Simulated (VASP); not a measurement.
Input of a VASP 6.6.1 run:

Contents of POSCAR:

```
Sb
1.0
   -1.8959232765      1.8959232765      1.8959232765
    1.8959232765     -1.8959232765      1.8959232765
    1.8959232765      1.8959232765     -1.8959232765
Sb
1
Direct
    0.0000000000      0.0000000000      0.0000000000
```

Contents of INCAR.step1:

```
SYSTEM = Sb
PREC = Accurate
ENCUT = 550
ISMEAR = -1
SIGMA = 0.05
LREAL = .False.
LASPH = .True.
NELM = 120
NBANDS = 8
GGA = PE
ALGO = Normal
EDIFF = 1E-5
LWAVE = .True.
LCHARG = .False.
GGA_COMPAT = .False.
```

File INCAR.step2:

```
SYSTEM = Sb
PREC = Accurate
ENCUT = 550
EDIFF = 1E-6
ISMEAR = -1
SIGMA = 0.05
LREAL = .False.
LASPH = .True.
NELM = 120
ALGO = Normal
ISIF = 2
LWAVE = .False.
LCHARG = .True.
METAGGA = R2SCAN
LMIXTAU = .True.
IVDW = 13
VDW_S6 = 1.0
VDW_S8 = 0.6018749
VDW_A1 = 0.51559235
VDW_A2 = 5.77342911
LELF = .True.
LVHAR = .True.
NBANDS = 8
ISTART = 1
GGA_COMPAT = .False.
```

The input KPOINTS:

```
Automatic mesh
0
Gamma
  17 17 17
  0 0 0
```

Potentials or basis: VASP PAW PBE potentials, release 64 (Sb).

The run is started by

```sh
$ cat potpaw_PBE.64/Sb/POTCAR > POTCAR
$ cp INCAR.step1 INCAR
$ mpirun -np 1 vasp_std > vasp.out
$ cp INCAR.step2 INCAR
$ mpirun -np 1 vasp_std > vasp.out
```

(1) What does it give for the dispersion energy per atom?

(2) Predict the pressure.

Answers

(1) -0.187 eV.

(2) -1.8 GPa.

Caveat: the PAW data sets were made with another functional, which shifts forces and pressure a little; an odd number of electrons without spin polarisation forces a metal; a magnetic or distorted state may lie lower.

Cost: the r2SCAN+D4 single point behind this took 87 s (wall time) on one MPI rank of Intel Xeon 8481C. The host was shared with other jobs.
